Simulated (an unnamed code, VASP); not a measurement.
# One calculation of CdO, two programs

POSCAR

```
CdO
1.0
    0.0000000000      2.3481500455      2.3481500455
    2.3481500455      0.0000000000      2.3481500455
    2.3481500455      2.3481500455      0.0000000000
Cd O
1 1
Direct
    0.0000000000      0.0000000000      0.0000000000
    0.5000000000      0.5000000000      0.5000000000
```

The input INCAR.step1:

```
PREC = Accurate
ENCUT = 520
EDIFF = 1E-5
ISMEAR = 0
SIGMA = 0.05
LREAL = F
LASPH = T
NELM = 120
ALGO = Normal
ISIF = 2
LWAVE = T
NBANDS = 16
GGA = PE
GGA_COMPAT = F
```

Contents of INCAR.step2:

```
PREC = Accurate
ENCUT = 520
EDIFF = 1E-6
ISMEAR = 0
SIGMA = 0.05
LREAL = F
LASPH = T
NELM = 120
ALGO = Normal
ISIF = 2
LWAVE = F
LCHARG = T
GGA = PE
LHFCALC = T
AEXX = 0.2
HFSCREEN = 0.20787
PRECFOCK = Normal
LELF = T
LVHAR = T
NBANDS = 16
ISTART = 1
GGA_COMPAT = F
```

KPOINTS

```
regular mesh
0
Gamma
  6 6 6
```

Input for the unnamed code:

```yaml
crystal:
  lattice:
    - [0.0, 2.3481500455, 2.3481500455]
    - [2.3481500455, 0.0, 2.3481500455]
    - [2.3481500455, 2.3481500455, 0.0]
  atoms:
    - { symbol: Cd, position: [0.0, 0.0, 0.0] }
    - { symbol: O, position: [0.5, 0.5, 0.5] }
basis:
  ecutwfc: 420
  ecutrho_ratio: 4
kpoints:
  mp_grid: { grid: [6, 6, 6] }
hamiltonian:
  xc: { preset: hse06, exx: { coeff: 0.2, omega: 0.20787 } }
scf:
  occupations: { method: gaussian, width: 0.05 }
  n_extra_bands: 9
output:
  forces: true
  stress: true
  eigenvalues: true
  populations: true
  dos: { projected: true, de: 0.02 }
```

Alike in both runs: task single point; functional PBE-based screened hybrid with a share of 0.2 of exact exchange and HFSCREEN = 0.20787; k mesh 6 × 6 × 6; occupations gaussian, width 0.05 eV; no spin polarisation.

```csv
,VASP,unnamed code
version,VASP 6.6.1,unnamed code
potentials or method,"VASP PAW PBE potentials, release 64 (Cd, O)","scalar-relativistic, plane waves, PAW"
plane-wave cutoff (eV),520,420
valence electrons in the cell,18,26
```

The unnamed code gave:

```
gap on the k mesh at the Fermi level (eV) : 0.63
least direct gap on the mesh (eV)         : 2.02
pressure (GPa)                            : 1.9
```

Problem. Which values does VASP return?

Solution. gap on the k mesh at the Fermi level (eV): 0.60; least direct gap on the mesh (eV): 1.96; pressure (GPa): 3.5.

VASP's potentials were made for PBE, not for PBE-based screened hybrid. VASP's potentials hold 18 valence electrons a cell and the unnamed code's 26, so a difference there can come from the potentials and not from the codes. The unnamed code's warnings: stress exchange threshold loose, stress scf threshold loose.

Time and hardware:

- unnamed code: 11 s of wall time on 4 threads of an Arm Neoverse N1, started by `dft run input.yaml --threads 4 --pin off --max-ram 8192MiB --backend cpu --events-out ev --progress --plain --runs-dir out`.

Each time is that of a single run on a host shared with other jobs, which can slow it. A time includes anything else that the run computed. The unnamed code was a development build.
